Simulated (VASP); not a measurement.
# Zr: vibrations by perturbation theory with LDA

Zr:

```
CELL_PARAMETERS angstrom
3.14214 0.00000 0.00000
-1.57107 2.72117 0.00000
0.00000 0.00000 5.10647
ATOMIC_POSITIONS crystal
Zr 0.33333 0.66667 0.25000
Zr 0.66667 0.33333 0.75000
```

* Program: VASP 6.6.1
* Task: vibrations by perturbation theory
* Functional: LDA
* Potentials or basis: VASP PAW LDA potentials, release 64 (Zr_sv)
* Cutoff: 520 eV
* k mesh: 12 × 12 × 8
* Occupations: fermi-dirac, width 0.15 eV
* Spin: no spin polarisation
* Dipole correction: no
* Further INCAR settings: ALGO = Normal; EDIFF = 1e-08; NBANDS = 19; IBRION = 8; NSW = 1

The highest phonon frequency at Γ is 172 cm⁻¹.

Phonon frequencies in cm⁻¹ (negative: imaginary):
| q point | frequencies |
| --- | --- |
| (0.000, 0.000, 0.000) | 0 0 0 44 44 172 |

Wall time 5.9 min on 1 thread of Intel(R) Xeon(R) 6975P-C (Granite Rapids), with other jobs on the host, peak memory 0.61 GiB.
